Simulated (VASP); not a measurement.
Wanted: the native input for a VASP 6.6.1 run.

| Item | Value |
| --- | --- |
| Task | single point |
| Functional | PBE |
| Potentials or basis | VASP PAW PBE potentials, release 64 (V_sv) |
| Cutoff | 520 eV |
| k mesh | 20 × 20 × 20 |
| Occupations | gaussian, width 0.05 eV |
| Spin | collinear spin, ferromagnetic start |
| Starting moments | [1.0] μB |
| Dipole correction | no |
| Further INCAR settings | ALGO = Normal; EDIFF = 1e-06; NBANDS = 16 |

The structure of V lies in POSCAR:

```
V
1.0
   -1.5100000000      1.5100000000      1.5100000000
    1.5100000000     -1.5100000000      1.5100000000
    1.5100000000      1.5100000000     -1.5100000000
V
1
Direct
    0.0000000000      0.0000000000      0.0000000000
```

One way to write it, as run:

INCAR

```
SYSTEM = V
PREC     = Accurate       ! precision mode
ENCUT    = 520            ! plane-wave cutoff, eV
EDIFF    = 1E-6           ! SCF threshold, eV
ISMEAR   = 0              ! smearing method
SIGMA    = 0.05           ! smearing width, eV
LREAL    = .FALSE.        ! projectors in reciprocal space
LASPH    = .TRUE.         ! aspherical terms in the spheres
NELM     = 150            ! most SCF steps
ALGO     = Normal         ! electronic algorithm
ISIF     = 2              ! what is computed and relaxed
LWAVE    = .FALSE.        ! write WAVECAR
LCHARG   = .FALSE.        ! write CHGCAR
ISPIN    = 2              ! spin polarisation
MAGMOM   = 1              ! initial moments
LORBIT   = 11             ! projections on sites
LMAXMIX  = 4              ! l up to which the mixer works
GGA      = PE             ! functional
NBANDS   = 16             ! bands
```

KPOINTS

```
regular mesh
0
G
  20 20 20
  0 0 0
```

Potentials or basis: VASP PAW PBE potentials, release 64 (V_sv).

Command:

```sh
$ cat potpaw_PBE.64/V_sv/POTCAR > POTCAR
$ mpirun -np 1 vasp_std > vasp.out
```

Results of the run:

The pressure is -3.8 GPa. The net moment is 0.00 μB per cell and the valence electrons inside the program's atomic spheres are V 11.61.

Caveat: the cell stands under tension; the moments typed at the start vanished in this run.

Run time: 36 s on 1 thread of Intel(R) Xeon(R) 6975P-C (Granite Rapids), with other jobs on the host, peak memory 0.19 GiB.
